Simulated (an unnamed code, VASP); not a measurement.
# Two plane-wave programs on TePt

```
Pt Te
1.0
     1.94111    1.12070    6.52506
    -1.94111    1.12070    6.52506
     0.00000   -2.24141    6.52506
Pt Te
2 2
Cartesian
  0.0000 0.0000 2.5382
  0.0000 0.0000 17.0369
  0.0000 0.0000 7.8692
  0.0000 0.0000 11.7060
```

Alike in both runs: task single point; functional PBEsol; k mesh 8 × 8 × 8; occupations fermi-dirac, width 0.05 eV; no spin polarisation.

|  | VASP | unnamed code |
| --- | --- | --- |
| version | VASP 6.6.1 | unnamed code |
| potentials or method | VASP PAW PBE potentials, release 64 (Pt, Te) | unnamed-code PAW |
| plane-wave cutoff (eV) | 520 | 420 |
| valence electrons in the cell | 32 | 68 |

|  | VASP | unnamed code | unnamed code less VASP |
| --- | --- | --- | --- |
| gap on the k mesh at the Fermi level (eV) | none | none | - |
| pressure (GPa) | 9.0 | 9.1 | +0.16 |
| traceless stress, the component that is largest in VASP (GPa) | -2.04 | -2.06 | -0.025 |
| rms of the force components (eV/Å) | 0.391 | 0.393 | +0.0025 |

VASP's potentials were made for PBE, not for PBEsol. Atom by atom the forces differ by 0.003 eV/Å (rms over components). A gap of «none» marks a metal or a gap that the smearing closes. VASP's potentials hold 32 valence electrons a cell and the unnamed code's 68, so a difference there can come from the potentials and not from the codes.

Spin-orbit coupling is off throughout.

Run times:

|  | VASP | unnamed code |
| --- | --- | --- |
| wall time | not given | 6.2 s |
| run on | 1 core | 1 thread |
| processor | Intel Xeon 6975P-C (Granite Rapids) | Intel Xeon at 2.3 GHz |
| launch command | `mpirun -np 1 vasp_std > vasp.out` | `dft run input.yaml --threads 1 --pin off --max-ram 3584MiB --backend cpu --events-out ev --progress --plain --runs-dir out` |

Each time is that of a single run on a host shared with other jobs, which can slow it. A run may also have computed things that aren't shown. The unnamed code was a development build. These times show the scale of the cost.
